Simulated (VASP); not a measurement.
# Cr (Im-3m) in VASP: a series of runs

Runs on Cr. Level: PBEsol. Tasks: single point, relaxation of cell and atoms.

Everything below comes from runs of VASP 6.6.1. Logs are shortened: lines on timing, memory, paths and dates and some standing lists are left out, and cuts for length are marked.

## 1. The cell of the first run

It takes space group Im-3m (No. 229, cubic). The conventional cell has a = 2.814 Å, b = 2.814 Å, c = 2.814 Å, α = 90.00°, β = 90.00°, γ = 90.00°. Cr (site symmetry m-3m) has 14 Cr at 2.44 to 2.81 Å within 3.2 Å.

## 2. Single point, PBEsol

INCAR reads:

```
SYSTEM = Cr
ALGO = Normal
EDIFF = 1E-6
ENCUT = 500
GGA = PS
GGA_COMPAT = .FALSE.
ISIF = 2
ISMEAR = 0
LASPH = .TRUE.
LCHARG = .FALSE.
LREAL = .FALSE.
LWAVE = .FALSE.
NBANDS = 12
NELM = 120
PREC = Accurate
SIGMA = 0.1
```

KPOINTS reads:

```
k-points
0
G
  20 20 20
  0 0 0
```

POSCAR reads:

```
Cr
1.0
   -1.4071099588      1.4071099588      1.4071099588
    1.4071099588     -1.4071099588      1.4071099588
    1.4071099588      1.4071099588     -1.4071099588
Cr
1
Direct
    0.0000000000      0.0000000000      0.0000000000
```

Potentials or basis: VASP PAW PBE potentials, release 64 (Cr_pv).

Run with:

```sh
$ cat potpaw_PBE.64/Cr_pv/POTCAR > POTCAR
$ mpirun -np 1 vasp_std > vasp.out
```

OUTCAR:

```text
SYSTEM = Cr
   EDIFF = 1E-6
   ENCUT = 500
   GGA = PS
   ISIF = 2
   ISMEAR = 0
   LASPH = .TRUE.
   LREAL = .FALSE.
   NELM = 120
   PREC = Accurate

 ion  position               nearest neighbor table
   1  0.000  0.000  0.000-

  LATTYP: Found a body centered cubic cell.
 ALAT       =     2.8142199176

  Lattice vectors:

 A1 = (  -1.4071099588,   1.4071099588,   1.4071099588)
 A2 = (   1.4071099588,  -1.4071099588,   1.4071099588)
 A3 = (   1.4071099588,   1.4071099588,  -1.4071099588)

Analysis of symmetry for initial positions (statically):
=====================================================================
 Subroutine PRICEL returns:
 Original cell was already a primitive cell.

 Routine SETGRP: Setting up the symmetry group for a
 body centered cubic supercell.

 Subroutine GETGRP returns: Found 48 space group operations
 (whereof 48 operations were pure point group operations)
 out of a pool of 48 trial point group operations.

The static configuration has the point symmetry O_h .

Analysis of symmetry for dynamics (positions and initial velocities):
=====================================================================
 Subroutine PRICEL returns:
 Original cell was already a primitive cell.

 Routine SETGRP: Setting up the symmetry group for a
 body centered cubic supercell.

 Subroutine GETGRP returns: Found 48 space group operations
 (whereof 48 operations were pure point group operations)
 out of a pool of 48 trial point group operations.

The dynamic configuration has the point symmetry O_h .

 Subroutine INISYM returns: Found 48 space group operations
 (whereof 48 operations are pure point group operations),
 and found     1 'primitive' translations

----------------------------------------------------------------------------------------

                                     Primitive cell

  volume of cell :      11.1441

  direct lattice vectors                    reciprocal lattice vectors
    -1.407109959  1.407109959  1.407109959     0.000000000  0.355338257  0.355338257
     1.407109959 -1.407109959  1.407109959     0.355338257  0.000000000  0.355338257
     1.407109959  1.407109959 -1.407109959     0.355338257  0.355338257  0.000000000

  length of vectors
     2.437185940  2.437185940  2.437185940     0.502524182  0.502524182  0.502524182

  position of ions in fractional coordinates (direct lattice)
     0.000000000  0.000000000  0.000000000

  ion indices of the primitive-cell ions
   primitive index   ion index
                 1           1

----------------------------------------------------------------------------------------

 KPOINTS: k-points

Automatic generation of k-mesh.
 Grid dimensions read from file:
 generate k-points for:   20   20   20

 Generating k-lattice:

  Cartesian coordinates                     Fractional coordinates (reciprocal lattice)
     0.000000000  0.017766913  0.017766913     0.050000000  0.000000000  0.000000000
     0.017766913  0.000000000  0.017766913     0.000000000  0.050000000  0.000000000
     0.017766913  0.017766913  0.000000000     0.000000000  0.000000000  0.050000000

  Length of vectors
     0.025126209  0.025126209  0.025126209

  Shift w.r.t. Gamma in fractional coordinates (k-lattice)
     0.000000000  0.000000000  0.000000000

 Subroutine IBZKPT returns following result:
 ===========================================

 Found    256 irreducible k-points:

 Following reciprocal coordinates:
            Coordinates               Weight
  0.000000  0.000000  0.000000      1.000000
  0.050000  0.000000  0.000000     12.000000
  0.100000  0.000000  0.000000     12.000000
  0.150000  0.000000  0.000000     12.000000
  0.200000  0.000000  0.000000     12.000000
  0.250000  0.000000  0.000000     12.000000
[... 16 lines left out ...]
  0.200000  0.100000  0.000000     48.000000
  0.250000  0.100000  0.000000     48.000000
 [... further k-points ...]
   k-points           NKPTS =    256   k-points in BZ     NKDIM =    256   number of bands    NBANDS=     12
   number of dos      NEDOS =    301   number of ions     NIONS =      1
   total plane-waves  NPLWV =   5832
   dimension x,y,z NGX =    18 NGY =   18 NGZ =   18
   dimension x,y,z NGXF=    36 NGYF=   36 NGZF=   36
   ions per type =               1
   NGX,Y,Z   is equivalent  to a cutoff of  12.28, 12.28, 12.28 a.u.
   NGXF,Y,Z  is equivalent  to a cutoff of  24.56, 24.56, 24.56 a.u.
 SYSTEM =  Cr
   PREC   = accura    normal or accurate (medium, high low for compatibility)
   ISTART =      0    job   : 0-new  1-cont  2-samecut
   ICHARG =      2    charge: 1-file 2-atom 10-const
   ISPIN  =      1    spin polarized calculation?
   LNONCOLLINEAR =      F non collinear calculations
   LSORBIT =      F    spin-orbit coupling
   LASPH  =      T    aspherical Exc in radial PAW
   ENCUT  =  500.0 eV  36.75 Ry    6.06 a.u.   4.44  4.44  4.44*2*pi/ulx,y,z
   NELM   =    120;   NELMIN=  2; NELMDL= -5     # of ELM steps
   EDIFF  = 0.1E-05   stopping-criterion for ELM
   LREAL  =      F    real-space projection
   EDIFFG = 0.1E-04   stopping-criterion for IOM
   NSW    =      0    number of steps for IOM
   IBRION =     -1    ionic relax: 0-MD 1-quasi-New 2-CG
   NFREE  =      0    steps in history (QN), initial steepest desc. (CG)
   ISIF   =      2    stress and relaxation
   ISYM   =      2    0-nonsym 1-usesym 2-fastsym
   POTIM  = 0.5000    time-step for ionic-motion
   TEBEG  =    0.0;   TEEND  =   0.0 temperature during run
   PSTRESS=    0.0 pullay stress
   NELECT =      12.0000    total number of electrons
   NUPDOWN=      -1.0000    fix difference up-down
   EMIN   =  10.00;   EMAX   =-10.00  energy-range for DOS
   EFERMI =   0.00;   METHOD = LEGACY
   ISMEAR =     0;   SIGMA  =   0.10  broadening in eV -4-tet -1-fermi 0-gaus
   EFERMI_NEDOS =   21; number of points for ismear=-14 and -15
   IALGO  =     38    algorithm
   IMIX   =      4    mixing-type and parameters
     AMIX     =   0.40;   BMIX     =  1.00
     AMIX_MAG =   1.60;   BMIX_MAG =  1.00
  volume/ion in A,a.u.               =      11.14        75.20
  Fermi-wavevector in a.u.,A,eV,Ry     =   1.677982  3.170926 38.308870  2.815622
  Thomas-Fermi vector in A             =   2.762152
   LORBIT       =      0    0 simple, 1 ext, 2 COOP (PROOUT), +10 PAW based schemes
   GGA     = PS    functional components
   LHFCALC =     F    Hartree Fock is set to
   AEXX    =    0.0000 exact exchange contribution
   IVDW    =     0    specifies the selected vdW correction
   LEPSILON=     F    determine dielectric tensor
   LRPA    =     F    only Hartree local field effects (RPA)
 non-spin polarized calculation
 Gauss-broadening in eV      SIGMA  =   0.10
  energy-cutoff  :      500.00
  volume of cell :       11.14
 maximum number of plane-waves:       321
 NGX is ok and might be reduce to    18
   NGX =  9   NGY =  9   NGZ =  9

 number of electron      12.0000013 magnetization

 Free energy of the ion-electron system (eV)
  ---------------------------------------------------
  ext. energy  EPLUGINS =         0.00000000
  ---------------------------------------------------
  free energy    TOTEN  =       -10.24546962 eV

  energy without entropy =      -10.24221449  energy(sigma->0) =      -10.24384206

 E-fermi :  11.3606     XC(G=0): -14.0457

 val. band max:       11.3565969763   @ k =   0.1000   0.0500   0.0500
 cond. band min:      11.3768738267   @ k =   0.4500   0.1000   0.0000
 fundamental gap:      0.0202768504
 Fermi energy:        11.3606137799

 k-point     1 :       0.0000    0.0000    0.0000
  band No.  band energies     occupation
      1     -31.1873      2.00000
      2     -31.1873      2.00000
      3     -31.1873      2.00000
      4       3.3314      2.00000
      5      10.3864      2.00000
      6      10.3864      2.00000
      7      10.3864      2.00000
      8      12.5100      0.00000
      9      12.5100      0.00000
     10      18.4522      0.00000
     11      33.9098      0.00000
     12      33.9098      0.00000

 k-point     2 :       0.0500    0.0000    0.0000
  band No.  band energies     occupation
      1     -31.2138      2.00000
      2     -31.1953      2.00000
      3     -31.1874      2.00000
      4       3.4455      2.00000
      5      10.3409      2.00000
      6      10.3793      2.00000
      7      10.4652      2.00000
      8      12.4579      0.00000
      9      12.5131      0.00000
     10      18.4522      0.00000
     11      33.6709      0.00000
     12      33.8873      0.00000

 k-point     3 :       0.1000    0.0000    0.0000
  band No.  band energies     occupation
      1     -31.2911      2.00000
      2     -31.2187      2.00000
      3     -31.1879      2.00000
      4       3.7797      2.00000
      5      10.2109      2.00000
      6      10.3471      2.00000
      7      10.6973      2.00000
      8      12.3299      0.00000
      9      12.5236      0.00000
     10      18.4522      0.00000
     11      32.9724      0.00000
     12      33.7489      0.00000

 k-point     4 :       0.1500    0.0000    0.0000
  band No.  band energies     occupation
      1     -31.4101      2.00000
      2     -31.2551      2.00000
      3     -31.1887      2.00000
      4       4.3072      2.00000
      5      10.0136      2.00000
      6      10.2664      2.00000
      7      11.0700      1.99996
      8      12.1994      0.00000
      9      12.5445      0.00000
     10      18.4521      0.00000
     11      31.8499      0.00000
     12      33.3386      0.00000

 k-point     5 :       0.2000    0.0000    0.0000
  band No.  band energies     occupation
      1     -31.5581      2.00000
      2     -31.3007      2.00000
      3     -31.1898      2.00000
      4       4.9752      2.00000
      5       9.7736      2.00000
      6      10.1405      2.00000
      7      11.5617      0.00447
      8      12.1401      0.00000
      9      12.5789      0.00000
     10      18.4521      0.00000
     11      30.3633      0.00000
     12      32.6013      0.00000
[... 228 lines left out ...]
      1     -31.4742      2.00000
      2     -31.2546      2.00000
      3     -31.2125      2.00000
      4       4.6122      2.00000
      5       9.9893      2.00000
      6      10.0782      2.00000
      7      11.3469      1.15392
      8      12.0845      0.00000
      9      12.6137      0.00000
     10      18.4521      0.00000
     11      31.5282      0.00000
     12      32.6644      0.00000

 k-point    22 :       0.1500    0.1000    0.0000
  band No.  band energies     occupation
      1     -31.6067      2.00000
      2     -31.2987      2.00000
      3     -31.2203      2.00000
      4       5.2633      2.00000
      5       9.7736      2.00000
      6       9.9082      2.00000
      7      11.8686      0.00000
      8      12.0103      0.00000
      9      12.6888      0.00000
     10      18.4520      0.00000
     11      30.3051      0.00000
     12      31.6979      0.00000

 k-point    23 :       0.2000    0.1000    0.0000
  band No.  band energies     occupation
      1     -31.7493      2.00000
      2     -31.3543      2.00000
      3     -31.2243      2.00000
      4       5.9664      2.00000
      5       9.5182      2.00000
      6       9.7903      2.00000
      7      12.0237      0.00000
      8      12.4831      0.00000
      9      12.7778      0.00000
     10      18.4519      0.00000
     11      28.6923      0.00000
     12      30.7572      0.00000

 k-point    24 :       0.2500    0.1000    0.0000
  band No.  band energies     occupation
      1     -31.8888      2.00000
      2     -31.4121      2.00000
      3     -31.2271      2.00000
      4       6.5688      2.00000
      5       9.2768      2.00000
      6       9.8420      2.00000
      7      12.1267      0.00000
      8      12.8155      0.00000
      9      13.2043      0.00000
     10      18.4518      0.00000
     11      26.8746      0.00000
     12      29.9027      0.00000

 [... further k-points ...]

------------------------ aborting loop because EDIFF is reached ----------------------------------------

  FORCE on cell =-STRESS in cart. coord.  units (eV):
  Direction    XX          YY          ZZ          XY          YZ          ZX
  --------------------------------------------------------------------------------------
  -------------------------------------------------------------------------------------
  Total       -0.0493769     -0.0493769     -0.0493769      0.0000000     -0.0000000      0.0000000
  in kB       -7.0988811     -7.0988811     -7.0988811      0.0000000     -0.0000000      0.0000000
  external PRESSURE =      -7.0988811 kB  Pullay stress =       0.0000000 kB

 VOLUME and BASIS-vectors are now :
 -----------------------------------------------------------------------------
  energy-cutoff  :      500.00
  volume of cell :       11.14
      direct lattice vectors                 reciprocal lattice vectors
    -1.407109959  1.407109959  1.407109959     0.000000000  0.355338257  0.355338257
     1.407109959 -1.407109959  1.407109959     0.355338257  0.000000000  0.355338257
     1.407109959  1.407109959 -1.407109959     0.355338257  0.355338257  0.000000000

 POSITION                                       TOTAL-FORCE (eV/Angst)
 -----------------------------------------------------------------------------------
      0.00000      0.00000      0.00000         0.000000      0.000000     -0.000000
 -----------------------------------------------------------------------------------
    total drift:                                0.000000      0.000000      0.000000

  FREE ENERGIE OF THE ION-ELECTRON SYSTEM (eV)
  ---------------------------------------------------
  free  energy   TOTEN  =       -10.2454696242 eV

  energy  without entropy=      -10.2422144939  energy(sigma->0) =      -10.24384206
```

Wall time 20 s (1 thread of Intel Xeon Platinum 8259CL at 2.50GHz (Skylake/Cascade Lake), shared host); peak memory 0.14 GiB.

What came out:

| Item | Value |
| --- | --- |
| Free energy | -10.2455 eV |
| Pressure | -0.7 GPa |
| Band gap on the k mesh | zero (bands 6 and 7 overlap by 3.55 eV) |

Levels at points of the mesh, in eV from the Fermi level:
```tsv
k point	band 2	band 3	band 4	band 5	band 6	band 7	band 8	band 9	band 10	band 11
(0.00, 0.00, 0.00)	-42.55	-42.55	-8.03	-0.97	-0.97	-0.97	1.15	1.15	7.09	22.55
(0.50, 0.00, 0.00)	-42.87	-42.56	-4.65	-2.61	1.17	1.18	1.51	2.99	7.09	10.34
(0.50, 0.50, 0.50)	-43.26	-43.26	-4.59	-4.59	2.58	2.58	2.58	7.09	10.88	10.88
```

Caveat: the PAW data sets were made with another functional, which shifts forces and pressure a little; the run has no spin polarisation.

(Continued in part 2 of 2.)

The gap in the log of VASP goes by the Fermi energy; the results here count the filled bands.